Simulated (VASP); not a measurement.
# Mn3Si (Fm-3m) in VASP: a series of runs

Mn3Si is run at these levels: LDA; tasks: single point.

Program: VASP 6.6.1. These are calculated values, not measurements. Logs are shortened: lines on timing, memory, paths and dates and some standing lists are left out, and cuts for length are marked.

### 1 The cell of the first run

The structure is cubic, space group Fm-3m (No. 225). Conventional cell: a = 5.441 Å, b = 5.441 Å, c = 5.441 Å, α = 90.00°, β = 90.00°, γ = 90.00°. Mn (site symmetry m-3m) has 8 Mn at 2.36 Å and 6 Si at 2.72 Å within 3.1 Å. Within 3.1 Å of Mn (site symmetry -43m) lie 10 Mn at 2.36 to 2.72 Å and 4 Si at 2.36 Å. Si (site symmetry m-3m) has 14 Mn at 2.36 to 2.72 Å within 3.1 Å.

### 2 Single point, LDA (10.07 Å³/atom)

INCAR reads:

```
  ALGO = Normal
  EDIFF = 1E-7
  ENCUT = 520
  GGA = CA
  ISIF = 2
  ISMEAR = -1
  LASPH = T
  LCHARG = T
  LELF = T
  LREAL = F
  LVHAR = T
  LWAVE = F
  NBANDS = 30
  NELM = 100
  PREC = Accurate
  SIGMA = 0.05
```

KPOINTS reads:

```
k-points
0
Gamma
  10 10 10
```

POSCAR reads:

```
Mn3Si
1.0
    0.0000000000      2.7207209967      2.7207209967
    2.7207209967      0.0000000000      2.7207209967
    2.7207209967      2.7207209967      0.0000000000
Mn Si
3 1
Direct
    0.5000000000      0.5000000000      0.5000000000
    0.2500000000      0.2500000000      0.2500000000
    0.7500000000      0.7500000000      0.7500000000
    0.0000000000      0.0000000000      0.0000000000
```

Potentials or basis: VASP PAW LDA potentials, release 64 (Mn_pv, Si).

Started as:

```
> cat potpaw_LDA.64/Mn_pv/POTCAR potpaw_LDA.64/Si/POTCAR > POTCAR
> mpirun -np 1 vasp_std > vasp.out
```

OUTCAR:

```text
EDIFF = 1E-7
   ENCUT = 520
   GGA = CA
   ISIF = 2
   ISMEAR = -1
   LASPH = T
   LREAL = F
   NELM = 100
   PREC = Accurate

 ion  position               nearest neighbor table
   1  0.500  0.500  0.500-   2 2.36   2 2.36   2 2.36   2 2.36   3 2.36   3 2.36   3 2.36   3 2.36
                             4 2.72   4 2.72   4 2.72   4 2.72   4 2.72   4 2.72
   2  0.250  0.250  0.250-   4 2.36   4 2.36   4 2.36   1 2.36   4 2.36   1 2.36   1 2.36   1 2.36
                             3 2.72   3 2.72   3 2.72   3 2.72   3 2.72   3 2.72
   3  0.750  0.750  0.750-   1 2.36   1 2.36   1 2.36   1 2.36   4 2.36   4 2.36   4 2.36   4 2.36
                             2 2.72   2 2.72   2 2.72   2 2.72   2 2.72   2 2.72
   4  0.000  0.000  0.000-   3 2.36   3 2.36   3 2.36   2 2.36   3 2.36   2 2.36   2 2.36   2 2.36
                             1 2.72   1 2.72   1 2.72   1 2.72   1 2.72   1 2.72

  LATTYP: Found a face centered cubic cell.
 ALAT       =     5.4414419934

  Lattice vectors:

 A1 = (   0.0000000000,   2.7207209967,   2.7207209967)
 A2 = (   2.7207209967,   0.0000000000,   2.7207209967)
 A3 = (   2.7207209967,   2.7207209967,   0.0000000000)

Analysis of symmetry for initial positions (statically):
=====================================================================
 Subroutine PRICEL returns:
 Original cell was already a primitive cell.

 Routine SETGRP: Setting up the symmetry group for a
 face centered cubic supercell.

 Subroutine GETGRP returns: Found 48 space group operations
 (whereof 48 operations were pure point group operations)
 out of a pool of 48 trial point group operations.

The static configuration has the point symmetry O_h .

Analysis of symmetry for dynamics (positions and initial velocities):
=====================================================================
 Subroutine PRICEL returns:
 Original cell was already a primitive cell.

 Routine SETGRP: Setting up the symmetry group for a
 face centered cubic supercell.

 Subroutine GETGRP returns: Found 48 space group operations
 (whereof 48 operations were pure point group operations)
 out of a pool of 48 trial point group operations.

The dynamic configuration has the point symmetry O_h .

 Subroutine INISYM returns: Found 48 space group operations
 (whereof 48 operations are pure point group operations),
 and found     1 'primitive' translations

----------------------------------------------------------------------------------------

                                     Primitive cell

  volume of cell :      40.2793

  direct lattice vectors                    reciprocal lattice vectors
     0.000000000  2.720720997  2.720720997    -0.183774816  0.183774816  0.183774816
     2.720720997  0.000000000  2.720720997     0.183774816 -0.183774816  0.183774816
     2.720720997  2.720720997  0.000000000     0.183774816  0.183774816 -0.183774816

  length of vectors
     3.847680533  3.847680533  3.847680533     0.318307318  0.318307318  0.318307318

  position of ions in fractional coordinates (direct lattice)
     0.500000000  0.500000000  0.500000000
     0.250000000  0.250000000  0.250000000
     0.750000000  0.750000000  0.750000000
     0.000000000  0.000000000  0.000000000

  ion indices of the primitive-cell ions
   primitive index   ion index
                 1           1
                 2           2
                 3           3
                 4           4

----------------------------------------------------------------------------------------

 KPOINTS: k-points

Automatic generation of k-mesh.
 Grid dimensions read from file:
 generate k-points for:   10   10   10

 Generating k-lattice:

  Cartesian coordinates                     Fractional coordinates (reciprocal lattice)
    -0.018377482  0.018377482  0.018377482     0.100000000  0.000000000  0.000000000
     0.018377482 -0.018377482  0.018377482     0.000000000  0.100000000  0.000000000
     0.018377482  0.018377482 -0.018377482     0.000000000  0.000000000  0.100000000

  Length of vectors
     0.031830732  0.031830732  0.031830732

  Shift w.r.t. Gamma in fractional coordinates (k-lattice)
     0.000000000  0.000000000  0.000000000

 Subroutine IBZKPT returns following result:
 ===========================================

 Found     47 irreducible k-points:

 Following reciprocal coordinates:
            Coordinates               Weight
  0.000000  0.000000  0.000000      1.000000
  0.100000  0.000000  0.000000      8.000000
  0.200000  0.000000  0.000000      8.000000
  0.300000  0.000000  0.000000      8.000000
  0.400000  0.000000  0.000000      8.000000
  0.500000  0.000000  0.000000      4.000000
[... 16 lines left out ...]
  0.300000  0.300000  0.000000      6.000000
  0.400000  0.300000  0.000000     24.000000
 [... further k-points ...]
   k-points           NKPTS =     47   k-points in BZ     NKDIM =     47   number of bands    NBANDS=     30
   number of dos      NEDOS =    301   number of ions     NIONS =      4
   total plane-waves  NPLWV =  27000
   dimension x,y,z NGX =    30 NGY =   30 NGZ =   30
   dimension x,y,z NGXF=    60 NGYF=   60 NGZF=   60
   ions per type =               3   1
   NGX,Y,Z   is equivalent  to a cutoff of  12.96, 12.96, 12.96 a.u.
   NGXF,Y,Z  is equivalent  to a cutoff of  25.92, 25.92, 25.92 a.u.
 SYSTEM =  unknown system
   PREC   = accura    normal or accurate (medium, high low for compatibility)
   ISTART =      0    job   : 0-new  1-cont  2-samecut
   ICHARG =      2    charge: 1-file 2-atom 10-const
   ISPIN  =      1    spin polarized calculation?
   LNONCOLLINEAR =      F non collinear calculations
   LSORBIT =      F    spin-orbit coupling
   LASPH  =      T    aspherical Exc in radial PAW
   ENCUT  =  520.0 eV  38.22 Ry    6.18 a.u.   7.15  7.15  7.15*2*pi/ulx,y,z
   NELM   =    100;   NELMIN=  2; NELMDL= -5     # of ELM steps
   EDIFF  = 0.1E-06   stopping-criterion for ELM
   LREAL  =      F    real-space projection
   EDIFFG = 0.1E-05   stopping-criterion for IOM
   NSW    =      0    number of steps for IOM
   IBRION =     -1    ionic relax: 0-MD 1-quasi-New 2-CG
   NFREE  =      0    steps in history (QN), initial steepest desc. (CG)
   ISIF   =      2    stress and relaxation
   ISYM   =      2    0-nonsym 1-usesym 2-fastsym
   POTIM  = 0.5000    time-step for ionic-motion
   TEBEG  =    0.0;   TEEND  =   0.0 temperature during run
   PSTRESS=    0.0 pullay stress
   NELECT =      43.0000    total number of electrons
   NUPDOWN=      -1.0000    fix difference up-down
   EMIN   =  10.00;   EMAX   =-10.00  energy-range for DOS
   EFERMI =   0.00;   METHOD = LEGACY
   ISMEAR =    -1;   SIGMA  =   0.05  broadening in eV -4-tet -1-fermi 0-gaus
   EFERMI_NEDOS =   21; number of points for ismear=-14 and -15
   IALGO  =     38    algorithm
   IMIX   =      4    mixing-type and parameters
     AMIX     =   0.40;   BMIX     =  1.00
     AMIX_MAG =   1.60;   BMIX_MAG =  1.00
  volume/ion in A,a.u.               =      10.07        67.95
  Fermi-wavevector in a.u.,A,eV,Ry     =   1.673158  3.161810 38.088938  2.799458
  Thomas-Fermi vector in A             =   2.758179
   LORBIT       =      0    0 simple, 1 ext, 2 COOP (PROOUT), +10 PAW based schemes
   GGA     = CA    functional components
   LHFCALC =     F    Hartree Fock is set to
   AEXX    =    0.0000 exact exchange contribution
   IVDW    =     0    specifies the selected vdW correction
   LEPSILON=     F    determine dielectric tensor
   LRPA    =     F    only Hartree local field effects (RPA)
 non-spin polarized calculation
  energy-cutoff  :      520.00
  volume of cell :       40.28
 maximum number of plane-waves:      1106
 NGX is ok and might be reduce to    30
   NGX = 15   NGY = 15   NGZ = 15

 number of electron      43.0000043 magnetization

 Free energy of the ion-electron system (eV)
  ---------------------------------------------------
  ext. energy  EPLUGINS =         0.00000000
  ---------------------------------------------------
  free energy    TOTEN  =       -37.59697737 eV

  energy without entropy =      -37.54969338  energy(sigma->0) =      -37.57333537

 E-fermi :  12.3324     XC(G=0): -14.2609

 val. band max:       12.3300130226   @ k =  -0.4000   0.2000   0.0000
 cond. band min:      12.3399645220   @ k =   0.5000   0.4000   0.1000
 fundamental gap:      0.0099514994
 Fermi energy:        12.3323514023

 k-point     1 :       0.0000    0.0000    0.0000
  band No.  band energies     occupation
      1     -35.8271      2.00000
      2     -35.8271      2.00000
      3     -35.8271      2.00000
      4     -35.1778      2.00000
      5     -35.1778      2.00000
      6     -35.1778      2.00000
[... 22 lines left out ...]
     29      17.6810      0.00000
     30      19.2315      0.00000

 k-point     2 :       0.1000    0.0000    0.0000
  band No.  band energies     occupation
      1     -35.8312      2.00000
      2     -35.8312      2.00000
      3     -35.8298      2.00000
      4     -35.1715      2.00000
      5     -35.1715      2.00000
      6     -35.1631      2.00000
[... 22 lines left out ...]
     29      17.9849      0.00000
     30      18.9435      0.00000

 k-point     3 :       0.2000    0.0000    0.0000
  band No.  band energies     occupation
      1     -35.8418      2.00000
      2     -35.8418      2.00000
      3     -35.8347      2.00000
      4     -35.1548      2.00000
      5     -35.1548      2.00000
      6     -35.1263      2.00000
[... 22 lines left out ...]
     29      17.6290      0.00000
     30      19.1462      0.00000

 k-point     4 :       0.3000    0.0000    0.0000
  band No.  band energies     occupation
      1     -35.8543      2.00000
      2     -35.8543      2.00000
      3     -35.8365      2.00000
      4     -35.1335      2.00000
      5     -35.1335      2.00000
      6     -35.0840      2.00000
[... 22 lines left out ...]
     29      17.7058      0.00000
     30      18.8181      0.00000

 k-point     5 :       0.4000    0.0000    0.0000
  band No.  band energies     occupation
      1     -35.8640      2.00000
      2     -35.8640      2.00000
      3     -35.8347      2.00000
      4     -35.1150      2.00000
      5     -35.1150      2.00000
      6     -35.0942      2.00000
[... 22 lines left out ...]
     29      17.8138      0.00000
     30      18.4652      0.00000
[... 526 lines left out ...]
     29      18.1135      0.00000
     30      20.5835      0.00000

 k-point    22 :      -0.2000    0.2000    0.0000
  band No.  band energies     occupation
      1     -35.8593      2.00000
      2     -35.8548      2.00000
      3     -35.8433      2.00000
      4     -35.1221      2.00000
      5     -35.1150      2.00000
      6     -35.0844      2.00000
[... 22 lines left out ...]
     29      17.9340      0.00000
     30      20.2715      0.00000

 k-point    23 :       0.3000    0.3000    0.0000
  band No.  band energies     occupation
      1     -35.8902      2.00000
      2     -35.8902      2.00000
      3     -35.7897      2.00000
      4     -35.1261      2.00000
      5     -35.1029      2.00000
      6     -35.1029      2.00000
[... 22 lines left out ...]
     29      18.4764      0.00000
     30      19.1330      0.00000

 k-point    24 :       0.4000    0.3000    0.0000
  band No.  band energies     occupation
      1     -35.9008      2.00000
      2     -35.8988      2.00000
      3     -35.7858      2.00000
      4     -35.1632      2.00000
      5     -35.0822      2.00000
      6     -35.0804      2.00000
[... 22 lines left out ...]
     29      18.5051      0.00000
     30      19.4194      0.00000

 [... further k-points ...]
[... 5 lines left out ...]
  --------------------------------------------------------------------------------------
  -------------------------------------------------------------------------------------
  Total        1.2104760      1.2104760      1.2104760      0.0000000     -0.0000000      0.0000000
  in kB       48.1487201     48.1487201     48.1487201      0.0000000     -0.0000000      0.0000000
  external PRESSURE =      48.1487201 kB  Pullay stress =       0.0000000 kB

 VOLUME and BASIS-vectors are now :
 -----------------------------------------------------------------------------
  energy-cutoff  :      520.00
  volume of cell :       40.28
      direct lattice vectors                 reciprocal lattice vectors
     0.000000000  2.720720997  2.720720997    -0.183774816  0.183774816  0.183774816
     2.720720997  0.000000000  2.720720997     0.183774816 -0.183774816  0.183774816
     2.720720997  2.720720997  0.000000000     0.183774816  0.183774816 -0.183774816

 POSITION                                       TOTAL-FORCE (eV/Angst)
 -----------------------------------------------------------------------------------
      2.72072      2.72072      2.72072         0.000000     -0.000000      0.000000
      1.36036      1.36036      1.36036         0.000000     -0.000000     -0.000000
      4.08108      4.08108      4.08108        -0.000000      0.000000      0.000000
      0.00000      0.00000      0.00000         0.000000     -0.000000      0.000000
 -----------------------------------------------------------------------------------
    total drift:                                0.000000     -0.000000      0.000000

  FREE ENERGIE OF THE ION-ELECTRON SYSTEM (eV)
  ---------------------------------------------------
  free  energy   TOTEN  =       -37.5969773736 eV

  energy  without entropy=      -37.5496933757  energy(sigma->0) =      -37.57333537
```

It took 53 s on 1 thread of Intel Xeon Platinum 8488C (Sapphire Rapids), shared host; peak memory 0.17 GiB.

What came out:

* Free energy: -37.5970 eV
* Pressure: 4.8 GPa
* Band gap on the k mesh: zero (an odd number of electrons rules out a gap without spin polarisation)

Caveat: the cell stands under pressure; the run has no spin polarisation. Spin polarisation is off, so any magnetic state and its effect on volume and gap are missing.

[end of part 1 of 2]
